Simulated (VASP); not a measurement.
# Pt in VASP: single point with PBE

Aim: the single point of Pt with PBE.

Everything below comes from runs of VASP 6.6.1. Logs are shortened: lines on timing, memory, paths and dates and some standing lists are left out, and cuts for length are marked.

## 1. The cell of the first run

The cell holds a sublattice, 3 atoms: a = 4.000 Å, b = 4.000 Å, c = 4.000 Å, α = 90.00°, β = 90.00°, γ = 90.00°.

## 2. Single point, PBE

The input, INCAR:

```
ALGO = Normal ; EDIFF = 1E-6
ENCUT = 400 ; GGA = PE
GGA_COMPAT = False ; ISIF = 2
ISMEAR = 0 ; LASPH = True
LCHARG = False ; LREAL = False
LWAVE = False ; NBANDS = 22
NELM = 120 ; PREC = Accurate
SIGMA = 0.1
```

The input, KPOINTS:

```
k-points
0
Gamma
  8 8 8
```

The input, POSCAR:

```
Pt
1.0
    4.0000000000      0.0000000000      0.0000000000
    0.0000000000      4.0000000000      0.0000000000
    0.0000000000      0.0000000000      4.0000000000
Pt
3
Direct
    0.0000000000      0.5000000000      0.5000000000
    0.5000000000      0.0000000000      0.5000000000
    0.5000000000      0.5000000000      0.0000000000
```

Potentials or basis: VASP PAW PBE potentials, release 64 (Pt).

Started as:

```sh
$ cat potpaw_PBE.64/Pt/POTCAR > POTCAR
$ mpirun -np 1 vasp_std > vasp.out
```

OUTCAR:

```text
EDIFF = 1E-6
   ENCUT = 400
   GGA = PE
   ISIF = 2
   ISMEAR = 0
   LASPH = True
   LREAL = False
   NELM = 120
   PREC = Accurate

 ion  position               nearest neighbor table
   1  0.000  0.500  0.500-   2 2.83   3 2.83   3 2.83   2 2.83   2 2.83   3 2.83   3 2.83   2 2.83

   2  0.500  0.000  0.500-   1 2.83   3 2.83   3 2.83   1 2.83   3 2.83   3 2.83   1 2.83   1 2.83

   3  0.500  0.500  0.000-   1 2.83   2 2.83   1 2.83   2 2.83   2 2.83   2 2.83   1 2.83   1 2.83

  LATTYP: Found a simple cubic cell.
 ALAT       =     4.0000000000

  Lattice vectors:

 A1 = (   4.0000000000,   0.0000000000,   0.0000000000)
 A2 = (   0.0000000000,   4.0000000000,   0.0000000000)
 A3 = (   0.0000000000,   0.0000000000,   4.0000000000)

Analysis of symmetry for initial positions (statically):
=====================================================================
 Subroutine PRICEL returns:
 Original cell was already a primitive cell.

 Routine SETGRP: Setting up the symmetry group for a
 simple cubic supercell.

 Subroutine GETGRP returns: Found 48 space group operations
 (whereof 48 operations were pure point group operations)
 out of a pool of 48 trial point group operations.

The static configuration has the point symmetry O_h .

Analysis of symmetry for dynamics (positions and initial velocities):
=====================================================================
 Subroutine PRICEL returns:
 Original cell was already a primitive cell.

 Routine SETGRP: Setting up the symmetry group for a
 simple cubic supercell.

 Subroutine GETGRP returns: Found 48 space group operations
 (whereof 48 operations were pure point group operations)
 out of a pool of 48 trial point group operations.

The dynamic configuration has the point symmetry O_h .

 Subroutine INISYM returns: Found 48 space group operations
 (whereof 48 operations are pure point group operations),
 and found     1 'primitive' translations

----------------------------------------------------------------------------------------

                                     Primitive cell

  volume of cell :      64.0000

  direct lattice vectors                    reciprocal lattice vectors
     4.000000000  0.000000000  0.000000000     0.250000000  0.000000000  0.000000000
     0.000000000  4.000000000  0.000000000     0.000000000  0.250000000  0.000000000
     0.000000000  0.000000000  4.000000000     0.000000000  0.000000000  0.250000000

  length of vectors
     4.000000000  4.000000000  4.000000000     0.250000000  0.250000000  0.250000000

  position of ions in fractional coordinates (direct lattice)
     0.000000000  0.500000000  0.500000000
     0.500000000  0.000000000  0.500000000
     0.500000000  0.500000000  0.000000000

  ion indices of the primitive-cell ions
   primitive index   ion index
                 1           1
                 2           2
                 3           3

----------------------------------------------------------------------------------------

 KPOINTS: k-points

Automatic generation of k-mesh.
 Grid dimensions read from file:
 generate k-points for:    8    8    8

 Generating k-lattice:

  Cartesian coordinates                     Fractional coordinates (reciprocal lattice)
     0.031250000  0.000000000  0.000000000     0.125000000  0.000000000  0.000000000
     0.000000000  0.031250000  0.000000000     0.000000000  0.125000000  0.000000000
     0.000000000  0.000000000  0.031250000     0.000000000  0.000000000  0.125000000

  Length of vectors
     0.031250000  0.031250000  0.031250000

  Shift w.r.t. Gamma in fractional coordinates (k-lattice)
     0.000000000  0.000000000  0.000000000

 Subroutine IBZKPT returns following result:
 ===========================================

 Found     35 irreducible k-points:

 Following reciprocal coordinates:
            Coordinates               Weight
  0.000000  0.000000  0.000000      1.000000
  0.125000  0.000000  0.000000      6.000000
  0.250000  0.000000  0.000000      6.000000
  0.375000  0.000000  0.000000      6.000000
  0.500000  0.000000  0.000000      3.000000
  0.125000  0.125000  0.000000     12.000000
[... 16 lines left out ...]
  0.375000  0.375000  0.125000     24.000000
  0.500000  0.375000  0.125000     24.000000
 [... further k-points ...]
   k-points           NKPTS =     35   k-points in BZ     NKDIM =     35   number of bands    NBANDS=     22
   number of dos      NEDOS =    301   number of ions     NIONS =      3
   total plane-waves  NPLWV =  21952
   dimension x,y,z NGX =    28 NGY =   28 NGZ =   28
   dimension x,y,z NGXF=    56 NGYF=   56 NGZF=   56
   ions per type =               3
   NGX,Y,Z   is equivalent  to a cutoff of  11.64, 11.64, 11.64 a.u.
   NGXF,Y,Z  is equivalent  to a cutoff of  23.27, 23.27, 23.27 a.u.
 SYSTEM =  unknown system
   PREC   = accura    normal or accurate (medium, high low for compatibility)
   ISTART =      0    job   : 0-new  1-cont  2-samecut
   ICHARG =      2    charge: 1-file 2-atom 10-const
   ISPIN  =      1    spin polarized calculation?
   LNONCOLLINEAR =      F non collinear calculations
   LSORBIT =      F    spin-orbit coupling
   LASPH  =      T    aspherical Exc in radial PAW
   ENCUT  =  400.0 eV  29.40 Ry    5.42 a.u.   6.52  6.52  6.52*2*pi/ulx,y,z
   NELM   =    120;   NELMIN=  2; NELMDL= -5     # of ELM steps
   EDIFF  = 0.1E-05   stopping-criterion for ELM
   LREAL  =      F    real-space projection
   EDIFFG = 0.1E-04   stopping-criterion for IOM
   NSW    =      0    number of steps for IOM
   IBRION =     -1    ionic relax: 0-MD 1-quasi-New 2-CG
   NFREE  =      0    steps in history (QN), initial steepest desc. (CG)
   ISIF   =      2    stress and relaxation
   ISYM   =      2    0-nonsym 1-usesym 2-fastsym
   POTIM  = 0.5000    time-step for ionic-motion
   TEBEG  =    0.0;   TEEND  =   0.0 temperature during run
   PSTRESS=    0.0 pullay stress
   NELECT =      30.0000    total number of electrons
   NUPDOWN=      -1.0000    fix difference up-down
   EMIN   =  10.00;   EMAX   =-10.00  energy-range for DOS
   EFERMI =   0.00;   METHOD = LEGACY
   ISMEAR =     0;   SIGMA  =   0.10  broadening in eV -4-tet -1-fermi 0-gaus
   EFERMI_NEDOS =   21; number of points for ismear=-14 and -15
   IALGO  =     38    algorithm
   IMIX   =      4    mixing-type and parameters
     AMIX     =   0.40;   BMIX     =  1.00
     AMIX_MAG =   1.60;   BMIX_MAG =  1.00
  volume/ion in A,a.u.               =      21.33       143.96
  Fermi-wavevector in a.u.,A,eV,Ry     =   1.271711  2.403186 22.004023  1.617250
  Thomas-Fermi vector in A             =   2.404630
   LORBIT       =      0    0 simple, 1 ext, 2 COOP (PROOUT), +10 PAW based schemes
   GGA     = PE    functional components
   LHFCALC =     F    Hartree Fock is set to
   AEXX    =    0.0000 exact exchange contribution
   IVDW    =     0    specifies the selected vdW correction
   LEPSILON=     F    determine dielectric tensor
   LRPA    =     F    only Hartree local field effects (RPA)
 non-spin polarized calculation
 Gauss-broadening in eV      SIGMA  =   0.10
  energy-cutoff  :      400.00
  volume of cell :       64.00
 maximum number of plane-waves:      1189
 NGX is ok and might be reduce to    28
   NGX = 13   NGY = 13   NGZ = 13

 number of electron      29.9999984 magnetization

 Free energy of the ion-electron system (eV)
  ---------------------------------------------------
  ext. energy  EPLUGINS =         0.00000000
  ---------------------------------------------------
  free energy    TOTEN  =       -17.00186508 eV

  energy without entropy =      -16.98847426  energy(sigma->0) =      -16.99516967

 E-fermi :   5.7658     XC(G=0): -11.2282

 val. band max:        5.7579630360   @ k =   0.3750   0.3750   0.1250
 cond. band min:       5.7667523818   @ k =   0.5000   0.2500   0.0000
 fundamental gap:      0.0087893458
 Fermi energy:         5.7657691676

 k-point     1 :       0.0000    0.0000    0.0000
  band No.  band energies     occupation
      1      -1.8168      2.00000
      2       0.9185      2.00000
      3       1.3149      2.00000
      4       1.3149      2.00000
      5       1.3149      2.00000
      6       1.8576      2.00000
[... 14 lines left out ...]
     21      14.0015      0.00000
     22      17.2847      0.00000

 k-point     2 :       0.1250    0.0000    0.0000
  band No.  band energies     occupation
      1      -1.6409      2.00000
      2       1.0366      2.00000
      3       1.3491      2.00000
      4       1.4222      2.00000
      5       1.4222      2.00000
      6       1.8792      2.00000
[... 14 lines left out ...]
     21      14.9991      0.00000
     22      17.4448      0.00000

 k-point     3 :       0.2500    0.0000    0.0000
  band No.  band energies     occupation
      1      -1.1483      2.00000
      2       1.3465      2.00000
      3       1.4365      2.00000
      4       1.7400      2.00000
      5       1.7400      2.00000
      6       1.9615      2.00000
[... 14 lines left out ...]
     21      15.5354      0.00000
     22      17.5774      0.00000

 k-point     4 :       0.3750    0.0000    0.0000
  band No.  band energies     occupation
      1      -0.4950      2.00000
      2       1.5322      2.00000
      3       1.6519      2.00000
      4       2.1997      2.00000
      5       2.2485      2.00000
      6       2.2485      2.00000
[... 14 lines left out ...]
     21      15.3409      0.00000
     22      16.7910      0.00000

 k-point     5 :       0.5000    0.0000    0.0000
  band No.  band energies     occupation
      1      -0.1326      2.00000
      2       1.5747      2.00000
      3       1.7522      2.00000
      4       2.4449      2.00000
      5       2.7448      2.00000
      6       2.7448      2.00000
[... 14 lines left out ...]
     21      15.2311      0.00000
     22      16.5355      0.00000

 k-point     6 :       0.1250    0.1250    0.0000
  band No.  band energies     occupation
      1      -1.4697      2.00000
      2       1.1552      2.00000
      3       1.3966      2.00000
      4       1.5083      2.00000
      5       1.5163      2.00000
      6       1.9604      2.00000
[... 14 lines left out ...]
     21      15.6934      0.00000
     22      17.1395      0.00000

 k-point     7 :       0.2500    0.1250    0.0000
  band No.  band energies     occupation
      1      -0.9892      2.00000
      2       1.4688      2.00000
      3       1.4974      2.00000
      4       1.7578      2.00000
      5       1.8198      2.00000
      6       2.0827      2.00000
[... 324 lines left out ...]
      6       2.5680      2.00000
[... 14 lines left out ...]
     21      16.1223      0.00000
     22      16.5557      0.00000

 k-point    21 :       0.3750    0.2500    0.1250
  band No.  band energies     occupation
      1       0.1175      2.00000
      2       1.8387      2.00000
      3       1.9901      2.00000
      4       2.1608      2.00000
      5       2.3267      2.00000
      6       2.7784      2.00000
[... 14 lines left out ...]
     21      15.1080      0.00000
     22      17.2411      0.00000

 k-point    22 :       0.5000    0.2500    0.1250
  band No.  band energies     occupation
      1       0.4811      2.00000
      2       1.6718      2.00000
      3       2.0492      2.00000
      4       2.3806      2.00000
      5       2.4723      2.00000
      6       2.7296      2.00000
[... 14 lines left out ...]
     21      14.4675      0.00000
     22      17.6741      0.00000

 k-point    23 :       0.3750    0.3750    0.1250
  band No.  band energies     occupation
      1       0.5809      2.00000
      2       1.7308      2.00000
      3       1.9149      2.00000
      4       2.3434      2.00000
      5       2.6368      2.00000
      6       2.7955      2.00000
[... 14 lines left out ...]
     21      15.6242      0.00000
     22      16.1516      0.00000

 k-point    24 :       0.5000    0.3750    0.1250
  band No.  band energies     occupation
      1       0.9335      2.00000
      2       1.4154      2.00000
      3       1.9047      2.00000
      4       2.5491      2.00000
      5       2.6222      2.00000
      6       2.9061      2.00000
[... 14 lines left out ...]
     21      15.0398      0.00000
     22      16.4373      0.00000

 [... further k-points ...]

------------------------ aborting loop because EDIFF is reached ----------------------------------------

  FORCE on cell =-STRESS in cart. coord.  units (eV):
  Direction    XX          YY          ZZ          XY          YZ          ZX
  --------------------------------------------------------------------------------------
  -------------------------------------------------------------------------------------
  Total       -8.0519977     -8.0519977     -8.0519977      0.0000000      0.0000000     -0.0000000
  in kB     -201.5738770   -201.5738770   -201.5738770      0.0000000      0.0000000     -0.0000000
  external PRESSURE =    -201.5738770 kB  Pullay stress =       0.0000000 kB

 VOLUME and BASIS-vectors are now :
 -----------------------------------------------------------------------------
  energy-cutoff  :      400.00
  volume of cell :       64.00
      direct lattice vectors                 reciprocal lattice vectors
     4.000000000  0.000000000  0.000000000     0.250000000  0.000000000  0.000000000
     0.000000000  4.000000000  0.000000000     0.000000000  0.250000000  0.000000000
     0.000000000  0.000000000  4.000000000     0.000000000  0.000000000  0.250000000

 POSITION                                       TOTAL-FORCE (eV/Angst)
 -----------------------------------------------------------------------------------
      0.00000      2.00000      2.00000         0.000000      0.000000      0.000000
      2.00000      0.00000      2.00000         0.000000      0.000000      0.000000
      2.00000      2.00000      0.00000         0.000000      0.000000      0.000000
 -----------------------------------------------------------------------------------
    total drift:                                0.000000      0.000000      0.000000

  FREE ENERGIE OF THE ION-ELECTRON SYSTEM (eV)
  ---------------------------------------------------
  free  energy   TOTEN  =       -17.0018650837 eV

  energy  without entropy=      -16.9884742590  energy(sigma->0) =      -16.99516967
```

Wall time 10 s (1 thread of AMD EPYC 9R45 (Zen 5), shared host); peak memory 0.13 GiB.

Results:

| Quantity | Value |
| --- | --- |
| Free energy | -17.0019 eV |
| Pressure | -20.2 GPa |
| Band gap on the k mesh | zero (bands 15 and 16 overlap by 1.45 eV) |

Caveat: spin-orbit coupling is left out, which moves the levels of the heavy elements.
